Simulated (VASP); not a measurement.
# GeSe (Pnma) in VASP: a series of runs, part 2 of 2

VASP 6.6.1. Earlier steps stand in the parts before.

## Step 3: Single point, PBE (23.92 Å³/atom)

This run uses another cell than the first one, of 23.92 Å³/atom.

The input, INCAR:

```
SYSTEM = GeSe
PREC = Accurate
ENCUT = 500
EDIFF = 1E-6
ISMEAR = -1
SIGMA = 0.05
LREAL = .False.
LASPH = .True.
NELM = 120
ALGO = Normal
ISIF = 2
LWAVE = .False.
LCHARG = .True.
GGA = PE
LELF = .True.
LVHAR = .True.
NBANDS = 50
GGA_COMPAT = .False.
```

The input, KPOINTS:

```
Automatic mesh
0
Gamma
  3 7 6
  0 0 0
```

The input, POSCAR:

```
GeSe
1.0
   11.0016223539      0.0000000000      0.0000000000
    0.0000000000      3.8949209817      0.0000000000
    0.0000000000      0.0000000000      4.4659041622
Se Ge
4 4
Direct
    0.1480000000      0.2500000000      0.5030000000
    0.6480000000      0.2500000000      0.9970000000
    0.3520000000      0.7500000000      0.0030000000
    0.8520000000      0.7500000000      0.4970000000
    0.8790000000      0.2500000000      0.1060000000
    0.3790000000      0.2500000000      0.3940000000
    0.6210000000      0.7500000000      0.6060000000
    0.1210000000      0.7500000000      0.8940000000
```

Potentials or basis: VASP PAW PBE potentials, release 64 (Se, Ge_d).

On the command line:

```sh
$ cat potpaw_PBE.64/Se/POTCAR potpaw_PBE.64/Ge_d/POTCAR > POTCAR
$ mpirun -np 1 vasp_std > vasp.out
```

OUTCAR:

```text
SYSTEM = GeSe
   PREC = Accurate
   ENCUT = 500
   EDIFF = 1E-6
   ISMEAR = -1
   LREAL = .False.
   LASPH = .True.
   NELM = 120
   ISIF = 2
   GGA = PE

 ion  position               nearest neighbor table
   1  0.148  0.250  0.503-   6 2.59   8 2.63   8 2.63
   2  0.648  0.250  0.997-   5 2.59   7 2.63   7 2.63
   3  0.352  0.750  0.003-   8 2.59   6 2.63   6 2.63
   4  0.852  0.750  0.497-   7 2.59   5 2.63   5 2.63
   5  0.879  0.250  0.106-   2 2.59   4 2.63   4 2.63
   6  0.379  0.250  0.394-   1 2.59   3 2.63   3 2.63
   7  0.621  0.750  0.606-   4 2.59   2 2.63   2 2.63
   8  0.121  0.750  0.894-   3 2.59   1 2.63   1 2.63

  LATTYP: Found a simple orthorhombic cell.
 ALAT       =     3.8949209817
 B/A-ratio  =     1.1465968586
 C/A-ratio  =     2.8246073298

  Lattice vectors:

 A1 = (   0.0000000000,   3.8949209817,   0.0000000000)
 A2 = (   0.0000000000,   0.0000000000,   4.4659041622)
 A3 = (  11.0016223539,   0.0000000000,   0.0000000000)

Analysis of symmetry for initial positions (statically):
=====================================================================
 Subroutine PRICEL returns:
 Original cell was already a primitive cell.

 Routine SETGRP: Setting up the symmetry group for a
 simple orthorhombic supercell.

 Subroutine GETGRP returns: Found  8 space group operations
 (whereof  2 operations were pure point group operations)
 out of a pool of  8 trial point group operations.

The static configuration has the point symmetry S_2 .
 The point group associated with its full space group is D_2h.

Analysis of symmetry for dynamics (positions and initial velocities):
=====================================================================
 Subroutine PRICEL returns:
 Original cell was already a primitive cell.

 Routine SETGRP: Setting up the symmetry group for a
 simple orthorhombic supercell.
[... 140 lines left out ...]
  Fermi-wavevector in a.u.,A,eV,Ry     =   1.224099  2.313212 20.387222  1.498419
  Thomas-Fermi vector in A             =   2.359186
   LORBIT       =      0    0 simple, 1 ext, 2 COOP (PROOUT), +10 PAW based schemes
   GGA     = PE    functional components
   LHFCALC =     F    Hartree Fock is set to
   AEXX    =    0.0000 exact exchange contribution
   IVDW    =     0    specifies the selected vdW correction
   LEPSILON=     F    determine dielectric tensor
   LRPA    =     F    only Hartree local field effects (RPA)
 non-spin polarized calculation
  energy-cutoff  :      500.00
  volume of cell :      191.37
 maximum number of plane-waves:      4876
   NGX = 41   NGY = 15   NGZ = 17

 number of electron      80.0000015 magnetization

 Free energy of the ion-electron system (eV)
  ---------------------------------------------------
  ext. energy  EPLUGINS =         0.00000000
  ---------------------------------------------------
  free energy    TOTEN  =       -33.84759838 eV

  energy without entropy =      -33.84758098  energy(sigma->0) =      -33.84758968

 E-fermi :   4.2816     XC(G=0):  -9.7480

 val. band max:        3.8962731298   @ k =   0.0000   0.0000   0.3333
 cond. band min:       4.6473019752   @ k =   0.0000   0.0000   0.0000
 fundamental gap:      0.7510288454
 Fermi energy:         4.2815913056

 k-point     1 :       0.0000    0.0000    0.0000
  band No.  band energies     occupation
      1     -20.6223      2.00000
      2     -20.6210      2.00000
      3     -20.6207      2.00000
      4     -20.6194      2.00000
      5     -20.6192      2.00000
      6     -20.6192      2.00000
[... 1261 lines left out ...]
     49       8.7792      0.00000
     50       9.1991      0.00000

 [... further k-points ...]

------------------------ aborting loop because EDIFF is reached ----------------------------------------

  FORCE on cell =-STRESS in cart. coord.  units (eV):
  Direction    XX          YY          ZZ          XY          YZ          ZX
  --------------------------------------------------------------------------------------
  -------------------------------------------------------------------------------------
  Total        0.2880358     -0.4340561     -0.7416183      0.0000000     -0.0000000      0.0000000
  in kB        2.4115277     -3.6340564     -6.2090652      0.0000000     -0.0000000      0.0000000
  external PRESSURE =      -2.4771979 kB  Pullay stress =       0.0000000 kB

 VOLUME and BASIS-vectors are now :
 -----------------------------------------------------------------------------
  energy-cutoff  :      500.00
  volume of cell :      191.37
      direct lattice vectors                 reciprocal lattice vectors
    11.001622354  0.000000000  0.000000000     0.090895685  0.000000000  0.000000000
     0.000000000  3.894920982  0.000000000     0.000000000  0.256744618  0.000000000
     0.000000000  0.000000000  4.465904162     0.000000000  0.000000000  0.223918822

 POSITION                                       TOTAL-FORCE (eV/Angst)
 -----------------------------------------------------------------------------------
      1.62824      0.97373      2.24635        -0.042500      0.000000      0.158474
      7.12905      0.97373      4.45251        -0.042500      0.000000     -0.158474
      3.87257      2.92119      0.01340         0.042500      0.000000      0.158474
      9.37338      2.92119      2.21955         0.042500      0.000000     -0.158474
      9.67043      0.97373      0.47339        -0.104346      0.000000      0.178278
      4.16961      0.97373      1.75957        -0.104346      0.000000     -0.178278
      6.83201      2.92119      2.70634         0.104346     -0.000000      0.178278
      1.33120      2.92119      3.99252         0.104346     -0.000000     -0.178278
 -----------------------------------------------------------------------------------
    total drift:                                0.000000     -0.000000      0.000000

  FREE ENERGIE OF THE ION-ELECTRON SYSTEM (eV)
  ---------------------------------------------------
  free  energy   TOTEN  =       -33.8475983801 eV

  energy  without entropy=      -33.8475809765  energy(sigma->0) =      -33.84758968
```

It took 5.9 min on 1 thread of Oxide Virtual Turin-like, shared host; peak memory 0.36 GiB.

What came out:

- Free energy: -33.8476 eV
- Pressure: -0.2 GPa
- Largest force: 0.207 eV/Å
- Band gap on the k mesh: 0.75 eV (least direct gap 0.83 eV)

Forces on the atoms (eV/Å):
```
Se  -0.043  0.000  0.158
Se  -0.043  0.000 -0.158
Se   0.043  0.000  0.158
Se   0.043  0.000 -0.158
Ge  -0.104  0.000  0.178
Ge  -0.104  0.000 -0.178
Ge   0.104  0.000  0.178
Ge   0.104  0.000 -0.178
```

Stress tensor (GPa, compression positive):
```
 0.24  0.00  0.00
 0.00 -0.36  0.00
 0.00  0.00 -0.62
```

## Step 4: Single point, PBE+D3(BJ)

This run uses another cell than the first one, of 23.53 Å³/atom.

The input, INCAR:

```
PREC = Accurate
ENCUT = 500
EDIFF = 1E-6
ISMEAR = -1
SIGMA = 0.05
LREAL = False
LASPH = True
NELM = 120
ALGO = Normal
ISIF = 2
LWAVE = False
LCHARG = False
GGA = PE
IVDW = 12
NBANDS = 50
GGA_COMPAT = False
```

The input, KPOINTS:

```
regular mesh
0
Gamma
  3 7 6
```

The input, POSCAR:

```
GeSe
1.0
   10.9628359668      0.0000000000      0.0000000000
    0.0000000000      3.8792956161      0.0000000000
    0.0000000000      0.0000000000      4.4268182830
Se Ge
4 4
Direct
    0.1456875416      0.2500000000      0.5006947560
    0.6456875416      0.2500000000      0.9993052440
    0.3543124584      0.7500000000      0.0006947560
    0.8543124584      0.7500000000      0.4993052440
    0.8769234219      0.2500000000      0.1115174799
    0.3769234219      0.2500000000      0.3884825201
    0.6230765781      0.7500000000      0.6115174799
    0.1230765781      0.7500000000      0.8884825201
```

Potentials or basis: VASP PAW PBE potentials, release 64 (Se, Ge_d).

On the command line:

```sh
$ cat potpaw_PBE.64/Se/POTCAR potpaw_PBE.64/Ge_d/POTCAR > POTCAR
$ mpirun -np 1 vasp_std > vasp.out
```

OUTCAR:

```text
PREC = Accurate
   ENCUT = 500
   EDIFF = 1E-6
   ISMEAR = -1
   LREAL = False
   LASPH = True
   NELM = 120
   ISIF = 2
   GGA = PE
   IVDW = 12
 IVDW          = 12

 ion  position               nearest neighbor table
   1  0.146  0.250  0.501-   6 2.58   8 2.60   8 2.60
   2  0.646  0.250  0.999-   5 2.58   7 2.60   7 2.60
   3  0.354  0.750  0.001-   8 2.58   6 2.60   6 2.60
   4  0.854  0.750  0.499-   7 2.58   5 2.60   5 2.60
   5  0.877  0.250  0.112-   2 2.58   4 2.60   4 2.60
   6  0.377  0.250  0.388-   1 2.58   3 2.60   3 2.60
   7  0.623  0.750  0.612-   4 2.58   2 2.60   2 2.60
   8  0.123  0.750  0.888-   3 2.58   1 2.60   1 2.60

  LATTYP: Found a simple orthorhombic cell.
 ALAT       =     3.8792956161
 B/A-ratio  =     1.1411397122
 C/A-ratio  =     2.8259862232

  Lattice vectors:

 A1 = (   0.0000000000,   3.8792956161,   0.0000000000)
 A2 = (   0.0000000000,   0.0000000000,   4.4268182830)
 A3 = (  10.9628359668,   0.0000000000,   0.0000000000)

Analysis of symmetry for initial positions (statically):
=====================================================================
 Subroutine PRICEL returns:
 Original cell was already a primitive cell.
[... 194 lines left out ...]
      2     -20.4417      2.00000
      3     -20.4408      2.00000
      4     -20.4395      2.00000
      5     -20.4393      2.00000
      6     -20.4393      2.00000
[... 1261 lines left out ...]
     49       9.0543      0.00000
     50       9.4447      0.00000

 [... further k-points ...]

------------------------ aborting loop because EDIFF is reached ----------------------------------------

 Edisp (eV)   -2.86291

 E8    (eV) :    -1.2305

  FORCE on cell =-STRESS in cart. coord.  units (eV):
  Direction    XX          YY          ZZ          XY          YZ          ZX
  --------------------------------------------------------------------------------------
  -------------------------------------------------------------------------------------
  Total       0.03241    -0.01712    -0.01339     0.00000     0.00000     0.00000
  in kB       0.27580    -0.14566    -0.11399     0.00000     0.00000     0.00000
  external pressure =        0.01 kB  Pullay stress =        0.00 kB

 VOLUME and BASIS-vectors are now :
 -----------------------------------------------------------------------------
  energy-cutoff  :      500.00
  volume of cell :      188.26
      direct lattice vectors                 reciprocal lattice vectors
    10.962835967  0.000000000  0.000000000     0.091217273  0.000000000  0.000000000
     0.000000000  3.879295616  0.000000000     0.000000000  0.257778756  0.000000000
     0.000000000  0.000000000  4.426818283     0.000000000  0.000000000  0.225895877

 POSITION                                       TOTAL-FORCE (eV/Angst)
 -----------------------------------------------------------------------------------
      1.59715      0.96982      2.21648        -0.018784      0.000000     -0.016491
      7.07857      0.96982      4.42374        -0.018784      0.000000      0.016491
      3.88427      2.90947      0.00308         0.018784     -0.000000     -0.016491
      9.36569      2.90947      2.21033         0.018784     -0.000000      0.016491
      9.61357      0.96982      0.49367         0.005895     -0.000000     -0.009912
      4.13215      0.96982      1.71974         0.005895     -0.000000      0.009912
      6.83069      2.90947      2.70708        -0.005895      0.000000     -0.009912
      1.34927      2.90947      3.93315        -0.005895     -0.000000      0.009912
 -----------------------------------------------------------------------------------
    total drift:                                0.000000     -0.000000     -0.000000

  FREE ENERGIE OF THE ION-ELECTRON SYSTEM (eV)
  ---------------------------------------------------
  free  energy   TOTEN  =       -36.7160945773 eV

  energy  without entropy=      -36.7160723366  energy(sigma->0) =      -36.71608346
```

stdout:

```text
POSCAR found type information on POSCAR SeGe
 POSCAR found :  2 types and       8 ions
 scaLAPACK will be used
 LDA part: xc-table for (Slater+PW92), standard interpolation
 POSCAR, INCAR and KPOINTS ok, starting setup
 FFT: planning ... GRIDC
 FFT: planning ... GRID_SOFT
 FFT: planning ... GRID
 WAVECAR not read
 entering main loop
```

Run time: 4.7 min. Hardware: 1 thread of Oxide Virtual Turin-like, shared host; peak memory 0.35 GiB.

Results:

```
Free energy                : -36.7161 eV
Pressure                   : 0.0 GPa
Largest force              : 0.025 eV/Å
Band gap on the k mesh     : 0.72 eV (least direct gap 0.90 eV)
Dispersion energy per atom : -0.358 eV
```

Forces on the atoms (eV/Å):
```
Se  -0.019  0.000 -0.016
Se  -0.019  0.000  0.016
Se   0.019  0.000 -0.016
Se   0.019  0.000  0.016
Ge   0.006  0.000 -0.010
Ge   0.006  0.000  0.010
Ge  -0.006  0.000 -0.010
Ge  -0.006  0.000  0.010
```

Levels at points of the mesh, in eV from the valence-band top:
```csv
k point,band 36,band 37,band 38,band 39,band 40,band 41,band 42,band 43,band 44,band 45
"(0.00, 0.00, 0.00)",-1.80,-1.39,-1.06,-0.81,-0.18,0.72,2.65,2.67,2.68,3.01
"(0.00, 0.00, 0.50)",-1.37,-0.96,-0.96,-0.39,-0.39,1.24,1.24,1.95,1.95,2.15
```

A k mesh can miss the band edges.

## Step 5: The runs side by side

```tsv
level	cell	gap on the mesh (eV)	pressure (GPa)	largest force (eV/Å)
PBE	a = 10.570, b = 3.742, c = 4.291 Å, 8 atoms, atomic positions A	0.48	8.0	0.67
PBE	a = 11.002, b = 3.895, c = 4.466 Å, 8 atoms, atomic positions A	0.75	-0.2	0.21
PBE+D3(BJ)	a = 10.963, b = 3.879, c = 4.427 Å, 8 atoms, atomic positions B	0.72	0.0	0.02
```

Alike in all rows: task single point; potentials or basis VASP PAW PBE potentials, release 64 (Se, Ge_d); no spin polarisation; k mesh 3 × 7 × 6; cutoff (eV) 500; smearing fermi-dirac 0.05 eV.

Caveats: the cell stands under pressure (at least some runs).

Total energies depend on the potentials used, so only differences within one code and one set of settings carry meaning.
